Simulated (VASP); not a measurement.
## GaP: single point with LDA

Crystal: GaP.

```
CELL_PARAMETERS angstrom
2.09305 1.20842 5.54190
-2.09305 1.20842 5.54190
0.00000 -2.41685 5.54190
ATOMIC_POSITIONS crystal
Ga 0.43537 0.43537 0.43537
Ga 0.56463 0.56463 0.56463
P 0.05739 0.05739 0.05739
P 0.94261 0.94261 0.94261
```

* Program: VASP 6.6.1
* Task: single point
* Functional: LDA
* Potentials or basis: VASP PAW LDA potentials, release 64 (Ga_d, P)
* Cutoff: 500 eV
* k mesh: 12 × 12 × 12
* Occupations: methfessel-paxton, width 0.05 eV
* Spin: no spin polarisation
* Dipole correction: no
* Further INCAR settings: ALGO = Normal; EDIFF = 1e-06; NBANDS = 26

* Pressure: 4.9 GPa
* Largest force: 5.739 eV/Å
* Band gap on the k mesh: zero (bands 18 and 19 overlap by 0.66 eV)

Forces on the atoms (eV/Å):
```
Ga   0.000  0.000 -2.649
Ga   0.000  0.000  2.649
P    0.000  0.000  5.739
P    0.000  0.000 -5.739
```

Stress tensor (GPa, compression positive):
```
-11.78   0.00   0.00
  0.00 -11.78   0.00
  0.00   0.00  38.24
```

Levels at points of the mesh, in eV from the Fermi level:
```tsv
k point	band 14	band 15	band 16	band 17	band 18	band 19	band 20	band 21	band 22	band 23
(0.00, 0.00, 0.00)	-3.00	-3.00	-0.68	-0.11	0.14	0.14	0.78	2.58	2.58	3.50
(0.50, 0.00, 0.00)	-4.61	-4.54	-3.60	-3.12	-1.76	0.94	2.52	5.52	5.84	6.53
(0.50, 0.50, 0.00)	-6.73	-4.02	-3.26	-0.55	0.22	0.53	1.49	1.98	3.15	5.84
(0.50, 0.50, 0.50)	-3.26	-2.88	-2.88	-0.53	-0.53	-0.42	1.69	3.12	3.12	5.11
```

It took 11 min on 1 thread of Oxide Virtual Turin-like Processor (shared host), peak memory 0.45 GiB.

Caveat: the stress differs along the axes, from -12 to 38 GPa; semilocal functionals underestimate gaps, and a narrow one can read as zero; forces of over 1 eV/Å act on the atoms, so gaps and moduli don't describe the material at rest.
